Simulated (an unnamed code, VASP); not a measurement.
## Two plane-wave programs on TePb

```
Pb Te
1.0
     0.06536    3.26784    3.26784
     3.26784    0.06536    3.26784
     3.33319    3.33319    0.00000
Pb Te
1 1
Cartesian
  0.0000 0.0000 0.0000
  3.3332 3.3332 3.2678
```

Change from the starting cell: shear_xy strain +4.0%.

Alike in both runs: task single point; functional PBE; k mesh 8 × 8 × 8; occupations fermi-dirac, width 0.02 eV; no spin polarisation.

|  | VASP | unnamed code |
| --- | --- | --- |
| version | VASP 6.6.1 | unnamed code |
| potentials or method | VASP PAW PBE potentials, release 64 (Pb_d, Te) | plane waves, PAW |
| plane-wave cutoff (eV) | 520 | 420 |
| valence electrons in the cell | 20 | 30 |

|  | VASP | unnamed code | unnamed code less VASP |
| --- | --- | --- | --- |
| pressure (GPa) | 0.6 | 0.6 | +0.06 |
| traceless stress, the component that is largest in VASP (GPa) | -0.57 | -0.57 | +0.001 |

The functional is the same, so the differences come from potentials, cutoffs and numerics. VASP's potentials hold 20 valence electrons a cell and the unnamed code's 30, so a difference there can come from the potentials and not from the codes.

Neither program's run includes spin-orbit coupling.

Cost of the runs:

|  | VASP | unnamed code |
| --- | --- | --- |
| wall time | not given | 5.1 s |
| run on | 1 core | 2 threads |
| processor | Intel Xeon 8259CL | not recorded |
| launch command | `mpirun -np 1 vasp_std > vasp.out` | `dft run input.yaml --threads 2 --pin off --max-ram 2211MiB --backend cpu --events-out ev --progress --plain --runs-dir out` |

Each run was timed once on a host shared with other jobs, which can slow it. A run may also have computed things that aren't shown. The unnamed code was a development build. These times show the scale of the cost.
